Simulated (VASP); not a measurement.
A run of VASP 6.6.1 is set up as follows.

File INCAR:

```
PREC = Accurate ; ENCUT = 520
EDIFF = 1E-6 ; ISMEAR = 0
SIGMA = 0.05 ; LREAL = False
LASPH = True ; NELM = 150
ALGO = Normal ; ISIF = 2
LWAVE = False ; LCHARG = True
ISPIN = 2 ; MAGMOM = 0 0 0 0 0 0 2
LORBIT = 11 ; LDIPOL = True
IDIPOL = 3 ; DIPOL = 0.5 0.5 0.331
GGA = PE ; LELF = True
LVHAR = True ; LVACPOTAV = True
NBANDS = 27
```

Contents of KPOINTS:

```
regular mesh
0
Gamma
  7 5 1
```

Contents of POSCAR:

```
Si6C
1.0
    3.8675355695      0.0000000000      0.0000000000
    0.0000000000      5.4695212554      0.0000000000
    0.0000000000      0.0000000000     19.2238421873
Si C
6 1
Direct
    0.5000000000      0.0000000000      0.2080749499
    0.0000000000      0.2500000000      0.2080749499
    0.0000000000      0.5024402184      0.3062861000
    0.5000000000      0.7475597816      0.3062861000
    0.5000000000      0.0098635014      0.4017845190
    0.0000000000      0.2401364986      0.4017845190
    0.5000000000      0.8431968348      0.4861306129
```

Potentials or basis: VASP PAW PBE potentials, release 64 (Si, C).

Run with:

```bash
$ cat potpaw_PBE.64/Si/POTCAR potpaw_PBE.64/C/POTCAR > POTCAR
$ mpirun -np 1 vasp_std > vasp.out
```

Problem. What does it give for the net moment?

Solution. 0.38 μB per cell.

Problem. What does it give for the largest force?

Solution. 0.759 eV/Å.

Forces on the atoms (eV/Å):
```
Si   0.000  0.575 -0.063
Si   0.000 -0.700  0.294
Si   0.000  0.177  0.003
Si   0.000 -0.343 -0.620
Si   0.000  0.005  0.526
Si   0.000  0.671 -0.168
C    0.000 -0.385  0.028
```

Caveat: a moment this small can come from the mesh or the smearing.

Run time: the PBE single point behind this (7 atoms in its input) took 6.6 min of wall time on one MPI rank of AMD EPYC 9R45 (Zen 5). The host was shared with other jobs.
